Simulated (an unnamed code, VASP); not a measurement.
One calculation of Si8N, two programs

```
Si N
1.0
     7.63103    0.00000    0.00000
     0.00000    6.31294    0.00000
     0.00000    0.00000   23.03187
Si N
16 2
Direct
  0.00000 0.93690 0.17367
  0.50000 0.93690 0.17367
  0.00000 0.56310 0.17367
  0.50000 0.56310 0.17367
  0.25000 0.43690 0.22150
  0.75000 0.43690 0.22150
  0.25000 0.06310 0.22150
  0.75000 0.06310 0.22150
  0.25000 0.93327 0.31772
  0.75000 0.93327 0.31772
  0.25000 0.56673 0.31772
  0.75000 0.56673 0.31772
  0.00000 0.42663 0.35741
  0.50000 0.42663 0.35741
  0.00000 0.07337 0.35741
  0.50000 0.07337 0.35741
  0.25000 0.17663 0.49201
  0.25000 0.17663 0.53977
```

Alike in both runs: task single point; functional PBE; dispersion D3(BJ); k mesh 4 × 4 × 1; occupations gaussian, width 0.05 eV; no spin polarisation.

|  | VASP | unnamed code |
| --- | --- | --- |
| version | VASP 6.6.1 | unnamed code |
| potentials or method | VASP PAW PBE potentials, release 64 (Si, N_h) | scalar-relativistic, plane waves, PAW |
| plane-wave cutoff (eV) | 1000 | 420 |
| valence electrons in the cell | 74 | 74 |

|  | VASP | unnamed code | unnamed code less VASP |
| --- | --- | --- | --- |
| gap on the k mesh at the Fermi level (eV) | none | none | - |
| rms of the force components (eV/Å) | 0.327 | 0.323 | -0.0034 |

Atom by atom the forces differ by 0.016 eV/Å (rms over components). A gap of «none» marks a metal or a gap that the smearing closes.

Run times:

- unnamed code: 96 s of wall time on 1 thread of an Arm Neoverse N1, started by `dft run input.yaml --threads 1 --pin off --max-ram 3072MiB --backend cpu --events-out ev --progress --plain --runs-dir out`.

Each run was timed once on a shared host, so it is rough. A time includes anything else that the run computed. The unnamed code was a development build. These times show the scale of the cost.
